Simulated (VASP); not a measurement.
# Ti (Immm) in VASP: single point with PBEsol

Aim: the single point of Ti with PBEsol.

Everything below comes from runs of VASP 6.6.1. Logs are shortened: lines on timing, memory, paths and dates and some standing lists are left out, and cuts for length are marked.

## Step 1: The cell of the first run

The typed cell holds 2 atoms: a = 3.376 Å, b = 2.907 Å, c = 3.370 Å, α = 90.00°, β = 90.00°, γ = 90.00°.

## Step 2: Single point, PBEsol

INCAR

```
ALGO = Fast
EDIFF = 1E-6
ENCUT = 520
GGA = PS
ISIF = 2
ISMEAR = 0
LASPH = T
LCHARG = F
LREAL = F
LWAVE = F
NBANDS = 19
NELM = 80
PREC = Accurate
SIGMA = 0.15
```

KPOINTS

```
k-points
0
Gamma
  10 10 10
```

POSCAR

```
Ti
1.0
   -0.0000329364     -3.3756694116     -0.0000092283
   -2.9070204106     -0.0000329364      0.0000871585
    0.0000871585     -0.0000092283     -3.3702656462
Ti
2
Direct
    0.4999999772      0.4999995049      0.5000000511
    0.0000000228      0.0000004951     -0.0000000511
```

Potentials or basis: VASP PAW PBE potentials, release 64 (Ti_sv).

On the command line:

```
cat potpaw_PBE.64/Ti_sv/POTCAR > POTCAR
mpirun -np 1 vasp_std > vasp.out
```

OUTCAR:

```text
EDIFF = 1E-6
   ENCUT = 520
   GGA = PS
   ISIF = 2
   ISMEAR = 0
   LASPH = T
   LREAL = F
   NELM = 80
   PREC = Accurate

 ion  position               nearest neighbor table
   1  0.500  0.500  0.500-   2 2.79   2 2.79   2 2.79   2 2.79   2 2.79   2 2.79   2 2.79   2 2.79

   2  0.000  0.000  1.000-   1 2.79   1 2.79   1 2.79   1 2.79   1 2.79   1 2.79   1 2.79   1 2.79

  LATTYP: Found a simple monoclinic cell.
 ALAT       =     3.3702656473
 B/A-ratio  =     1.0016033645
 C/A-ratio  =     1.3206391255
 COS(beta)  =    -0.7572456003

  Lattice vectors:

 A1 = (   0.0000871585,  -0.0000092283,  -3.3702656462)
 A2 = (  -0.0000329364,  -3.3756694116,  -0.0000092283)
 A3 = (  -2.9071075691,  -0.0000237081,   3.3703528047)

Analysis of symmetry for initial positions (statically):
=====================================================================
 Subroutine PRICEL returns following result:

  LATTYP: Found a base centered monoclinic cell.
 ALAT       =    10.6731136534
 B/A-ratio  =     0.2723685427
 C/A-ratio  =     0.3162778186
 COS(beta)  =    -0.9488352480

  Lattice vectors:

 A1 = (   1.4535130156,  -5.0634918015,  -1.6851912784)
 A2 = (  -1.4535073950,  -5.0635247379,  -1.6851041199)
 A3 = (   0.0000271793,   3.3756691037,   0.0000099174)

   2 primitive cells build up your supercell.

 Routine SETGRP: Setting up the symmetry group for a
 simple monoclinic supercell.

 Subroutine GETGRP returns: Found  4 space group operations
 (whereof  4 operations were pure point group operations)
 out of a pool of  4 trial point group operations.

The static configuration has the point symmetry C_2h.

Analysis of symmetry for dynamics (positions and initial velocities):
=====================================================================
 Subroutine PRICEL returns following result:

  LATTYP: Found a base centered monoclinic cell.
 ALAT       =    10.6731136534
 B/A-ratio  =     0.2723685427
 C/A-ratio  =     0.3162778186
 COS(beta)  =    -0.9488352480

  Lattice vectors:

 A1 = (   1.4535130156,  -5.0634918015,  -1.6851912784)
 A2 = (  -1.4535073950,  -5.0635247379,  -1.6851041199)
 A3 = (   0.0000271793,   3.3756691037,   0.0000099174)

   2 primitive cells build up your supercell.

 Routine SETGRP: Setting up the symmetry group for a
 simple monoclinic supercell.

 Subroutine GETGRP returns: Found  4 space group operations
 (whereof  4 operations were pure point group operations)
 out of a pool of  4 trial point group operations.

The dynamic configuration has the point symmetry C_2h.

 Subroutine INISYM returns: Found  4 space group operations
 (whereof  4 operations are pure point group operations),
 and found     2 'primitive' translations

----------------------------------------------------------------------------------------

                                     Primitive cell

  volume of cell :      16.5364

  direct lattice vectors                    reciprocal lattice vectors
     1.453513016 -5.063491801 -1.685191278     0.343985937 -0.000001898 -0.296703620
    -1.453507395 -5.063524738 -1.685104120    -0.344003729  0.000003641 -0.296721412
     0.000027179  3.375669104  0.000009917    -0.000030045  0.296240182 -0.890138360

  length of vectors
     5.530960039  5.530962160  3.375669104     0.454267942  0.454293036  0.938138874

  position of ions in fractional coordinates (direct lattice)
     0.999999454  0.000000444  0.999999824

  ion indices of the primitive-cell ions
   primitive index   ion index
                 1           1

----------------------------------------------------------------------------------------

 KPOINTS: k-points

Automatic generation of k-mesh.
 Grid dimensions read from file:
 generate k-points for:   10   10   10

 Generating k-lattice:

  Cartesian coordinates                     Fractional coordinates (reciprocal lattice)
     0.000000336 -0.029623754  0.000000081     0.100000000  0.000000000  0.000000000
    -0.034399483  0.000000336 -0.000000890     0.000000000  0.100000000  0.000000000
    -0.000000890  0.000000081 -0.029671252    -0.000000000  0.000000000  0.100000000

  Length of vectors
     0.029623754  0.034399483  0.029671252

  Shift w.r.t. Gamma in fractional coordinates (k-lattice)
     0.000000000  0.000000000  0.000000000

 Subroutine IBZKPT returns following result:
 ===========================================

 Found    312 irreducible k-points:

 Following reciprocal coordinates:
            Coordinates               Weight
  0.000000  0.000000  0.000000      1.000000
  0.100000 -0.000000  0.000000      2.000000
  0.200000 -0.000000  0.000000      2.000000
  0.300000  0.000000 -0.000000      2.000000
  0.400000  0.000000  0.000000      2.000000
  0.500000  0.000000  0.000000      1.000000
[... 16 lines left out ...]
  0.400000  0.300000  0.000000      4.000000
  0.500000  0.300000 -0.000000      2.000000
 [... further k-points ...]
   k-points           NKPTS =    312   k-points in BZ     NKDIM =    312   number of bands    NBANDS=     19
   number of dos      NEDOS =    301   number of ions     NIONS =      2
   total plane-waves  NPLWV =  18816
   dimension x,y,z NGX =    28 NGY =   24 NGZ =   28
   dimension x,y,z NGXF=    56 NGYF=   48 NGZF=   56
   ions per type =               2
   NGX,Y,Z   is equivalent  to a cutoff of  13.79, 13.73, 13.81 a.u.
   NGXF,Y,Z  is equivalent  to a cutoff of  27.58, 27.45, 27.62 a.u.
 SYSTEM =  unknown system
   PREC   = accura    normal or accurate (medium, high low for compatibility)
   ISTART =      0    job   : 0-new  1-cont  2-samecut
   ICHARG =      2    charge: 1-file 2-atom 10-const
   ISPIN  =      1    spin polarized calculation?
   LNONCOLLINEAR =      F non collinear calculations
   LSORBIT =      F    spin-orbit coupling
   LASPH  =      T    aspherical Exc in radial PAW
   ENCUT  =  520.0 eV  38.22 Ry    6.18 a.u.   6.28  5.41  6.27*2*pi/ulx,y,z
   NELM   =     80;   NELMIN=  2; NELMDL= -5     # of ELM steps
   EDIFF  = 0.1E-05   stopping-criterion for ELM
   LREAL  =      F    real-space projection
   EDIFFG = 0.1E-04   stopping-criterion for IOM
   NSW    =      0    number of steps for IOM
   IBRION =     -1    ionic relax: 0-MD 1-quasi-New 2-CG
   NFREE  =      0    steps in history (QN), initial steepest desc. (CG)
   ISIF   =      2    stress and relaxation
   ISYM   =      2    0-nonsym 1-usesym 2-fastsym
   POTIM  = 0.5000    time-step for ionic-motion
   TEBEG  =    0.0;   TEEND  =   0.0 temperature during run
   PSTRESS=    0.0 pullay stress
   NELECT =      24.0000    total number of electrons
   NUPDOWN=      -1.0000    fix difference up-down
   EMIN   =  10.00;   EMAX   =-10.00  energy-range for DOS
   EFERMI =   0.00;   METHOD = LEGACY
   ISMEAR =     0;   SIGMA  =   0.15  broadening in eV -4-tet -1-fermi 0-gaus
   EFERMI_NEDOS =   21; number of points for ismear=-14 and -15
   IALGO  =     68    algorithm
   IMIX   =      4    mixing-type and parameters
     AMIX     =   0.40;   BMIX     =  1.00
     AMIX_MAG =   1.60;   BMIX_MAG =  1.00
  volume/ion in A,a.u.               =      16.54       111.59
  Fermi-wavevector in a.u.,A,eV,Ry     =   1.471142  2.780055 29.446521  2.164258
  Thomas-Fermi vector in A             =   2.586313
   LORBIT       =      0    0 simple, 1 ext, 2 COOP (PROOUT), +10 PAW based schemes
   GGA     = PS    functional components
   LHFCALC =     F    Hartree Fock is set to
   AEXX    =    0.0000 exact exchange contribution
   IVDW    =     0    specifies the selected vdW correction
   LEPSILON=     F    determine dielectric tensor
   LRPA    =     F    only Hartree local field effects (RPA)
 non-spin polarized calculation
 RMM-DIIS sequential band-by-band and
 Gauss-broadening in eV      SIGMA  =   0.15
  energy-cutoff  :      520.00
  volume of cell :       33.07
 maximum number of plane-waves:       909
 NGX is ok and might be reduce to    28

 number of electron      24.0000017 magnetization

 Free energy of the ion-electron system (eV)
  ---------------------------------------------------
  ext. energy  EPLUGINS =         0.00000000
  ---------------------------------------------------
  free energy    TOTEN  =       -16.52367129 eV

  energy without entropy =      -16.48126160  energy(sigma->0) =      -16.50246645

 E-fermi :   8.5242     XC(G=0): -11.8649

 val. band max:        8.5221027562   @ k =   0.4000  -0.2000   0.4000
 cond. band min:       8.5286828728   @ k =   0.3000  -0.3000   0.2000
 fundamental gap:      0.0065801166
 Fermi energy:         8.5241604435

 k-point     1 :       0.0000    0.0000    0.0000
  band No.  band energies     occupation
      1     -47.7371      2.00000
      2     -47.4745      2.00000
      3     -24.2269      2.00000
      4     -24.2243      2.00000
      5     -23.9837      2.00000
      6     -23.6303      2.00000
[... 11 lines left out ...]
     18      12.5907      0.00000
     19      12.8529      0.00000

 k-point     2 :       0.1000   -0.0000    0.0000
  band No.  band energies     occupation
      1     -47.7301      2.00000
      2     -47.4804      2.00000
      3     -24.2212      2.00000
      4     -24.2096      2.00000
      5     -23.9740      2.00000
      6     -23.6542      2.00000
[... 11 lines left out ...]
     18      12.4163      0.00000
     19      12.5167      0.00000

 k-point     3 :       0.2000   -0.0000    0.0000
  band No.  band energies     occupation
      1     -47.7101      2.00000
      2     -47.4976      2.00000
      3     -24.2023      2.00000
      4     -24.1670      2.00000
      5     -23.9458      2.00000
      6     -23.7212      2.00000
[... 11 lines left out ...]
     18      11.9844      0.00000
     19      12.3187      0.00000

 k-point     4 :       0.3000    0.0000   -0.0000
  band No.  band energies     occupation
      1     -47.6793      2.00000
      2     -47.5249      2.00000
      3     -24.1655      2.00000
      4     -24.1008      2.00000
      5     -23.9023      2.00000
      6     -23.8171      2.00000
[... 11 lines left out ...]
     18      11.7560      0.00000
     19      12.8559      0.00000

 k-point     5 :       0.4000    0.0000    0.0000
  band No.  band energies     occupation
      1     -47.6413      2.00000
      2     -47.5601      2.00000
      3     -24.1065      2.00000
      4     -24.0174      2.00000
      5     -23.9237      2.00000
      6     -23.8479      2.00000
[... 11 lines left out ...]
     18      11.6780      0.00000
     19      12.0341      0.00000

 k-point     6 :       0.5000    0.0000    0.0000
  band No.  band energies     occupation
      1     -47.6002      2.00000
      2     -47.6002      2.00000
      3     -24.0241      2.00000
      4     -24.0241      2.00000
      5     -23.9254      2.00000
      6     -23.9254      2.00000
[... 11 lines left out ...]
     18      11.2249      0.00000
     19      11.7154      0.00000

 k-point     7 :      -0.0000    0.1000    0.0000
  band No.  band energies     occupation
      1     -47.7268      2.00000
      2     -47.4769      2.00000
      3     -24.2091      2.00000
      4     -24.2067      2.00000
      5     -24.0104      2.00000
      6     -23.6470      2.00000
[... 11 lines left out ...]
     18      12.0482      0.00000
     19      12.7446      0.00000

 k-point     8 :       0.1000    0.1000    0.0000
  band No.  band energies     occupation
      1     -47.7201      2.00000
      2     -47.4824      2.00000
      3     -24.2096      2.00000
      4     -24.1927      2.00000
      5     -23.9955      2.00000
      6     -23.6962      2.00000
[... 256 lines left out ...]
 k-point    20 :       0.1000    0.3000   -0.0000
  band No.  band energies     occupation
      1     -47.6517      2.00000
      2     -47.5041      2.00000
      3     -24.2064      2.00000
      4     -24.0711      2.00000
      5     -24.0185      2.00000
      6     -23.9706      2.00000
[... 11 lines left out ...]
     18      11.7713      0.00000
     19      12.2179      0.00000

 k-point    21 :       0.2000    0.3000    0.0000
  band No.  band energies     occupation
      1     -47.6391      2.00000
      2     -47.5135      2.00000
      3     -24.2718      2.00000
      4     -24.0600      2.00000
      5     -24.0446      2.00000
      6     -23.9306      2.00000
[... 11 lines left out ...]
     18      11.6872      0.00000
     19      12.6410      0.00000

 k-point    22 :       0.3000    0.3000   -0.0000
  band No.  band energies     occupation
      1     -47.6199      2.00000
      2     -47.5286      2.00000
      3     -24.3147      2.00000
      4     -24.1576      2.00000
      5     -24.0038      2.00000
      6     -23.8469      2.00000
[... 11 lines left out ...]
     18      11.6246      0.00000
     19      12.8781      0.00000

 k-point    23 :       0.4000    0.3000    0.0000
  band No.  band energies     occupation
      1     -47.5966      2.00000
      2     -47.5486      2.00000
      3     -24.3260      2.00000
      4     -24.2426      2.00000
      5     -23.9533      2.00000
      6     -23.8448      2.00000
[... 11 lines left out ...]
     18      12.0457      0.00000
     19      13.3354      0.00000

 k-point    24 :       0.5000    0.3000   -0.0000
  band No.  band energies     occupation
      1     -47.5720      2.00000
      2     -47.5720      2.00000
      3     -24.3015      2.00000
      4     -24.3012      2.00000
      5     -23.8984      2.00000
      6     -23.8984      2.00000
[... 11 lines left out ...]
     18      12.3031      0.00000
     19      12.5322      0.00000

 [... further k-points ...]

------------------------ aborting loop because EDIFF is reached ----------------------------------------

  FORCE on cell =-STRESS in cart. coord.  units (eV):
  Direction    XX          YY          ZZ          XY          YZ          ZX
  --------------------------------------------------------------------------------------
  -------------------------------------------------------------------------------------
  Total       -0.1142232     -0.0815928     -0.0812447     -0.0000021     -0.0000004      0.0005268
  in kB       -5.5334081     -3.9526671     -3.9358021     -0.0001012     -0.0000213      0.0255183
  external PRESSURE =      -4.4739591 kB  Pullay stress =       0.0000000 kB

 VOLUME and BASIS-vectors are now :
 -----------------------------------------------------------------------------
  energy-cutoff  :      520.00
  volume of cell :       33.07
      direct lattice vectors                 reciprocal lattice vectors
    -0.000032936 -3.375669412 -0.000009228     0.000003356 -0.296237539  0.000000811
    -2.907020411 -0.000032936  0.000087159    -0.343994833  0.000003356 -0.000008896
     0.000087159 -0.000009228 -3.370265646    -0.000008896  0.000000811 -0.296712516

 POSITION                                       TOTAL-FORCE (eV/Angst)
 -----------------------------------------------------------------------------------
     -1.45348     -1.68786     -1.68509         0.000000      0.000000      0.000000
      0.00009     -0.00001     -3.37027        -0.000000     -0.000000      0.000000
 -----------------------------------------------------------------------------------
    total drift:                               -0.000000     -0.000000     -0.000000

  FREE ENERGIE OF THE ION-ELECTRON SYSTEM (eV)
  ---------------------------------------------------
  free  energy   TOTEN  =       -16.5236712885 eV

  energy  without entropy=      -16.4812616042  energy(sigma->0) =      -16.50246645
```

Run time: 11 min. Hardware: 1 thread of AMD EPYC 7R43 (Zen 3), shared host; peak memory 0.23 GiB.

What came out:

```yaml
Free_energy: -16.5237 eV
Pressure: -0.4 GPa
Band_gap_on_the_k_mesh: zero (bands 12 and 13 overlap by 1.33 eV)
```

Stress tensor (GPa, compression positive):
```
-0.55  0.00  0.00
 0.00 -0.40  0.00
 0.00  0.00 -0.39
```

Caveat: the PAW data sets were made with another functional, which shifts forces and pressure a little.
